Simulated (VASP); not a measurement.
Write the native input for VASP 6.6.1 that does the following.

```
Task                   : single point
Functional             : PBE
Potentials or basis    : VASP PAW PBE potentials, release 64 (Ga_d, Ag, S)
Cutoff                 : 500 eV
k mesh                 : 6 × 6 × 4
Occupations            : gaussian, width 0.1 eV
Spin                   : collinear spin
Starting moments       : [0.0, 1.0, 1.0, 1.0, 0.0, 0.0] μB
Dipole correction      : no
Further INCAR settings : ALGO = Normal; EDIFF = 1e-06; NBANDS = 42
```

The structure of GaAg3S2 lies in POSCAR:

```
GaAg3S2
1.0
    5.5222362630      0.0000000000      0.0000000000
   -2.7611181315      4.7823968895      0.0000000000
    0.0000000000      0.0000000000      7.3732534097
Ga Ag S
1 3 2
Direct
    0.0000000000      0.0000000000      0.5000000000
    0.5000000000      0.0000000000      0.0000000000
    0.0000000000      0.5000000000      0.0000000000
    0.5000000000      0.5000000000      0.0000000000
    0.0000000000      0.0000000000      0.2133731048
    0.0000000000      0.0000000000      0.7866268952
```

The cell was generated, and may not be a known phase.

One way to write it, as run:

INCAR

```
PREC = Accurate
ENCUT = 500
EDIFF = 1E-6
ISMEAR = 0
SIGMA = 0.1
LREAL = F
LASPH = T
NELM = 200
ALGO = Normal
ISIF = 2
LWAVE = F
LCHARG = F
ISPIN = 2
MAGMOM = 0 1 1 1 0 0
LORBIT = 11
LMAXMIX = 4
GGA = PE
NBANDS = 42
GGA_COMPAT = F
```

KPOINTS

```
Automatic mesh
0
Gamma
  6 6 4
```

Potentials or basis: VASP PAW PBE potentials, release 64 (Ga_d, Ag, S).

The run is started by

```console
$ cat potpaw_PBE.64/Ga_d/POTCAR potpaw_PBE.64/Ag/POTCAR potpaw_PBE.64/S/POTCAR > POTCAR
$ mpirun -np 1 vasp_std > vasp.out
```

It gave:

```json
{
 "Pressure": "0.0 GPa",
 "Largest force": "0.051 eV/Å",
 "Band gap on the k mesh": "zero (filled and empty bands overlap)",
 "Net moment": "0.00 μB per cell",
 "Valence electrons inside the program's atomic spheres": "Ga 11.67; Ag 9.79; S 3.65"
}
```

Run time: 13 min on 1 thread of AMD EPYC 7R13 (shared host), peak memory 0.5 GiB.
